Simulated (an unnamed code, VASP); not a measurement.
## One calculation of KCdCO3F, two programs

```
CELL_PARAMETERS angstrom
4.95415 0.00000 0.00000
-2.47708 4.29042 0.00000
0.00000 0.00000 4.33074
ATOMIC_POSITIONS crystal
K 0.00000 0.00000 0.00000
Cd 0.66667 0.33333 0.50000
C 0.33333 0.66667 0.50000
O 0.18438 0.36876 0.50000
O 0.18438 0.81562 0.50000
O 0.63124 0.81562 0.50000
F 0.66667 0.33333 0.00000
```

Alike in both runs: functional LDA; k mesh 6 × 6 × 6; occupations gaussian, width 0.02 eV; no spin polarisation.

The unnamed code relaxed the structure, and its values are those at the end. VASP's run is a single point on that final structure, the one shown.

|  | VASP | unnamed code |
| --- | --- | --- |
| version | VASP 6.6.1 | unnamed code |
| potentials or method | VASP PAW LDA potentials, release 64 (K_sv, Cd_sv_GW, C, O, F) | scalar-relativistic, plane waves, PAW |
| plane-wave cutoff (eV) | 700 | 420 |
| valence electrons in the cell | 58 | 58 |

The unnamed code gave:

* gap on the k mesh at the Fermi level (eV): 2.04
* least direct gap on the mesh (eV): 2.04
* pressure (GPa): 0.0
* rms of the force components (eV/Å): 0.000

Question: What did VASP give for the same quantities?

Answer: gap on the k mesh at the Fermi level (eV): 2.06; least direct gap on the mesh (eV): 2.07; pressure (GPa): 0.6; rms of the force components (eV/Å): 0.130.

LDA's correlation is that of Perdew and Zunger in VASP and of Perdew and Wang (1992) in the unnamed code. One of these differences is far larger than is usual between the two programs; its cause wasn't traced.

Time and hardware:

- unnamed code: 52 s of wall time on 2 threads of an Arm Neoverse V2, started by `dft run input.yaml --threads 2 --pin off --max-ram 5120MiB --backend cpu --events-out ev --progress --plain --runs-dir out`.

Each run was timed once on a shared host, so it is rough. The unnamed code's time covers its whole relaxation, of 10 steps. The unnamed code was a development build.
